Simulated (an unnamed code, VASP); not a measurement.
## Two plane-wave programs on ZrSb4S3

```xyz
8
Lattice="4.1791 0.0000 -0.0094 0.0000 3.9094 0.0000 -1.6324 0.0000 13.0640" Properties=species:S:1:pos:R:3 pbc="T T T"
Zr    2.5786    0.0000    5.1564
Sb    0.4879    1.9547    4.4744
Sb    1.3370    1.9547   11.4572
Sb    0.4855    0.0000    7.2823
Sb    2.0236    0.0000    2.1062
S     3.4488    1.9547    1.1396
S     0.0794    1.9547    8.9049
S    -0.2541    0.0000   11.6972
```

Change from the starting cell: species swapped into the Sn4TeSe3 type (Pm, No. 6).

Alike in both runs: functional PBE; k mesh 8 × 8 × 4; occupations gaussian, width 0.1 eV; no spin polarisation.

The unnamed code relaxed the structure, and its values are those at the end. VASP's run is a single point on that final structure, the one shown.

|  | VASP | unnamed code |
| --- | --- | --- |
| version | VASP 6.6.1 | unnamed code |
| potentials or method | VASP PAW PBE potentials, release 64 (Zr_sv, Sb, S) | scalar-relativistic, plane waves, PAW |
| plane-wave cutoff (eV) | 520 | 420 |
| valence electrons in the cell | 50 | 90 |

```tsv
	VASP	unnamed code	unnamed code less VASP
gap on the k mesh at the Fermi level (eV)	none	none	-
pressure (GPa)	-0.1	0.0	+0.07
rms of the force components (eV/Å)	0.007	0.003	-0.0035
```

A gap of «none» marks a metal or a gap that the smearing closes. The functional is the same, so the differences come from potentials, cutoffs and numerics. VASP's potentials hold 50 valence electrons a cell and the unnamed code's 90, so a difference there can come from the potentials and not from the codes.

Neither program's run includes spin-orbit coupling.

Time and hardware:

|  | unnamed code | VASP |
| --- | --- | --- |
| wall time | 15 min | not given |
| run on | 1 thread | 1 core |
| processor | Arm Neoverse V1 | Intel Xeon 8481C |
| launch command | `dft run input.yaml --threads 1 --pin off --max-ram 2560MiB --backend cpu --events-out ev --progress --plain --runs-dir out` | `mpirun -np 1 vasp_std > vasp.out` |

Each time is that of a single run on a shared host, so it is rough. The unnamed code's time covers its whole relaxation, of 8 steps. The unnamed code was a development build. These times show the scale of the cost.
